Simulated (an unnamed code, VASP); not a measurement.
# Ba3CoN3: VASP beside the unnamed code

INCAR

```
SYSTEM = Ba3CoN3
ALGO = Normal
EDIFF = 1E-8
ENCUT = 520
GGA = PE
ISIF = 2
ISMEAR = -1
ISPIN = 2
KPAR = 4
LASPH = .TRUE.
LCHARG = .FALSE.
LEFG = .TRUE.
LMAXMIX = 4
LORBIT = 11
LREAL = .FALSE.
LWAVE = .FALSE.
MAGMOM = 0 0 0 0 0 0 4 4 0 0 0 0 0 0
NBANDS = 71
NELM = 150
PREC = Accurate
SIGMA = 0.05
```

Contents of KPOINTS:

```
k-points
0
G
  5 5 6
  0 0 0
```

POSCAR

```
Ba3CoN3
1.0
    8.1085318833      0.0000000000      0.0000000000
   -4.0542659417      7.0221945984      0.0000000000
    0.0000000000      0.0000000000      5.6325270000
Ba Co N
6 2 6
Direct
    0.9187630100      0.6362260100      0.2500000000
    0.7174630000      0.0812369900      0.2500000000
    0.3637739900      0.2825370000      0.2500000000
    0.0812369900      0.3637739900      0.7500000000
    0.2825370000      0.9187630100      0.7500000000
    0.6362260100      0.7174630000      0.7500000000
    0.6666666667      0.3333333333      0.7500000000
    0.3333333333      0.6666666667      0.2500000000
    0.8723050100      0.5591070100      0.7500000000
    0.6868020000      0.1276949900      0.7500000000
    0.4408929900      0.3131980000      0.7500000000
    0.1276949900      0.4408929900      0.2500000000
    0.3131980000      0.8723050100      0.2500000000
    0.5591070100      0.6868020000      0.2500000000
```

Input for the unnamed code:

```yaml
crystal:
  lattice:
    - [8.1085318833, 0.0, 0.0]
    - [-4.0542659417, 7.0221945984, 0.0]
    - [0.0, 0.0, 5.632527]
  atoms:
    - { symbol: Ba, position: [0.91876301, 0.63622601, 0.25] }
    - { symbol: Ba, position: [0.717463, 0.08123699, 0.25] }
    - { symbol: Ba, position: [0.36377399, 0.282537, 0.25] }
    - { symbol: Ba, position: [0.08123699, 0.36377399, 0.75] }
    - { symbol: Ba, position: [0.282537, 0.91876301, 0.75] }
    - { symbol: Ba, position: [0.63622601, 0.717463, 0.75] }
    - { symbol: Co, position: [0.6666666667, 0.3333333333, 0.75], spin: 4.0 }
    - { symbol: Co, position: [0.3333333333, 0.6666666667, 0.25], spin: 4.0 }
    - { symbol: "N", position: [0.87230501, 0.55910701, 0.75] }
    - { symbol: "N", position: [0.686802, 0.12769499, 0.75] }
    - { symbol: "N", position: [0.44089299, 0.313198, 0.75] }
    - { symbol: "N", position: [0.12769499, 0.44089299, 0.25] }
    - { symbol: "N", position: [0.313198, 0.87230501, 0.25] }
    - { symbol: "N", position: [0.55910701, 0.686802, 0.25] }
magnetization:
  spin_polarized: true
kpoints:
  mp_grid: { grid: [5, 5, 6] }
scf:
  occupations: { method: fermi_dirac, width: 0.05 }
hamiltonian:
  xc: pbe
  pseudopotentials: { kind: paw }
output:
  forces: true
  stress: true
  populations: true
  efg:
    quadrupole_moments_barn: { Ba: 0.236, Co: 0.42, "N": 0.02044 }
    contact_densities: true
```

Alike in both runs: task electric field gradients; functional PBE; k mesh 5 × 5 × 6; occupations fermi-dirac, width 0.05 eV; collinear spin.

|  | VASP | unnamed code |
| --- | --- | --- |
| version | VASP 6.6.1 | unnamed code |
| potentials or method | VASP PAW PBE potentials, release 64 (Ba_sv, Co, N) | plane-wave PAW, scalar-relativistic |
| plane-wave cutoff (eV) | 520 | 420 |
| valence electrons in the cell | 108 | 124 |

VASP gave:

```
pressure (GPa)                                                : -0.3
traceless stress, the component that is largest in VASP (GPa) : 0.44
rms of the force components (eV/Å)                            : 0.088
net moment per atom (μB)                                      : 0.21
size of the moment on the site where the two differ most (μB) : 0.84
size of Vzz on the site where it differs most (V/Å²)          : 83.6
```

Task: Estimate the unnamed code's values.

Result: Pressure (GPa): -1.2; traceless stress, the component that is largest in VASP (GPa): 0.33; rms of the force components (eV/Å): 0.099; net moment per atom (μB): 0.21; size of the moment on the site where the two differ most (μB): 0.80; size of Vzz on the site where it differs most (V/Å²): 101.7.

Site moments also hang on the region over which each program counts them. Atom by atom the forces differ by 0.024 eV/Å (rms over components). The functional is the same, so the differences come from potentials, cutoffs and numerics. VASP's potentials hold 108 valence electrons a cell and the unnamed code's 124, so a difference there can come from the potentials and not from the codes. The unnamed code's warnings: given moment on shells.

Spin-orbit coupling is off throughout.

How long it took:

|  | VASP | unnamed code |
| --- | --- | --- |
| wall time | not given | 5.2 min |
| run on | 4 cores (one MPI rank each) | 1 thread |
| processor | Intel Xeon 6975P-C (Granite Rapids) | Intel Xeon at 2.5 GHz (Skylake/Cascade Lake) |
| launch command | `mpirun -np 4 vasp_std > vasp.out` | `dft run input.yaml --threads 1 --pin off --max-ram 3072MiB --backend cpu --events-out ev --progress --plain --runs-dir out` |

Each run was timed once on a host shared with other jobs, which can slow it. A run may also have computed things that aren't shown. The unnamed code was a development build. These times show the scale of the cost.
